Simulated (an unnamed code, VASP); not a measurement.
# One calculation of B, two programs

File INCAR:

```
SYSTEM = B
PREC = Accurate
ENCUT = 420
EDIFF = 1E-8
ISMEAR = 0
SIGMA = 0.01
LREAL = .FALSE.
LASPH = .TRUE.
NELM = 120
ALGO = Normal
ISIF = 2
LWAVE = .FALSE.
LCHARG = .FALSE.
LEFG = .TRUE.
NBANDS = 30
GGA_COMPAT = .FALSE.
```

File KPOINTS:

```
regular mesh
0
G
  6 6 6
  0 0 0
```

POSCAR

```
B
1.0
    2.4589500000      1.4196754444      4.1935000000
   -2.4589500000      1.4196754444      4.1935000000
    0.0000000000     -2.8393508888      4.1935000000
B
12
Direct
    0.0101900000      0.6536100000      0.0101900000
    0.0101900000      0.0101900000      0.6536100000
    0.6536100000      0.0101900000      0.0101900000
    0.9898100000      0.3463900000      0.9898100000
    0.3463900000      0.9898100000      0.9898100000
    0.9898100000      0.9898100000      0.3463900000
    0.2211800000      0.6306000000      0.2211800000
    0.2211800000      0.2211800000      0.6306000000
    0.6306000000      0.2211800000      0.2211800000
    0.7788200000      0.3694000000      0.7788200000
    0.3694000000      0.7788200000      0.7788200000
    0.7788200000      0.7788200000      0.3694000000
```

Input for the unnamed code:

```yaml
crystal:
  lattice:
    - [2.45895, 1.4196754444, 4.1935]
    - [-2.45895, 1.4196754444, 4.1935]
    - [0.0, -2.8393508888, 4.1935]
  atoms:
    - { symbol: B, position: [0.01019, 0.65361, 0.01019] }
    - { symbol: B, position: [0.01019, 0.01019, 0.65361] }
    - { symbol: B, position: [0.65361, 0.01019, 0.01019] }
    - { symbol: B, position: [0.98981, 0.34639, 0.98981] }
    - { symbol: B, position: [0.34639, 0.98981, 0.98981] }
    - { symbol: B, position: [0.98981, 0.98981, 0.34639] }
    - { symbol: B, position: [0.22118, 0.6306, 0.22118] }
    - { symbol: B, position: [0.22118, 0.22118, 0.6306] }
    - { symbol: B, position: [0.6306, 0.22118, 0.22118] }
    - { symbol: B, position: [0.77882, 0.3694, 0.77882] }
    - { symbol: B, position: [0.3694, 0.77882, 0.77882] }
    - { symbol: B, position: [0.77882, 0.77882, 0.3694] }
kpoints:
  mp_grid: { grid: [6, 6, 6] }
scf:
  occupations: { method: fixed }
hamiltonian:
  xc: lda
  pseudopotentials: { kind: paw, paw: { folder: soft_1 } }
output:
  forces: true
  efg: { quadrupole_moments_barn: { B: 0.04059 }, contact_densities: true }
  core_levels:
    shells: { B: "1s" }
    counted_from: valence_top
    eps_inf: [10.394, 10.394, 7.755]
```

Alike in both runs: task electric field gradients; functional LDA; k mesh 6 × 6 × 6; no spin polarisation.

|  | VASP | unnamed code |
| --- | --- | --- |
| version | VASP 6.6.1 | unnamed code |
| potentials or method | VASP PAW LDA potentials, release 64 (B) | plane-wave PAW, scalar-relativistic |
| plane-wave cutoff (eV) | 420 | 420 |
| occupations | gaussian, width 0.01 eV | fixed |
| valence electrons in the cell | 36 | 36 |

```csv
,VASP,unnamed code,unnamed code less VASP
gap on the k mesh at the Fermi level (eV),1.44,1.44,+0.002
rms of the force components (eV/Å),0.180,0.189,+0.0092
size of Vzz on the site where it differs most (V/Å²),17.2,15.0,-2.15
```

LDA's correlation is that of Perdew and Zunger in VASP and of Perdew and Wang (1992) in the unnamed code. Atom by atom the forces differ by 0.009 eV/Å (rms over components).

Cost of the runs:

|  | unnamed code | VASP |
| --- | --- | --- |
| wall time | 19 s | not given |
| run on | 8 threads | 1 core |
| processor | Arm Neoverse V1 | Intel Xeon Platinum 8488C (Sapphire Rapids) |
| launch command | `dft run input.yaml --threads 8 --pin off --max-ram 22528MiB --backend cpu --events-out ev --progress --plain --runs-dir out` | `mpirun -np 1 vasp_std > vasp.out` |

Each time is that of a single run on a shared host, so it is rough. A run may also have computed things that aren't shown. The unnamed code was a development build.
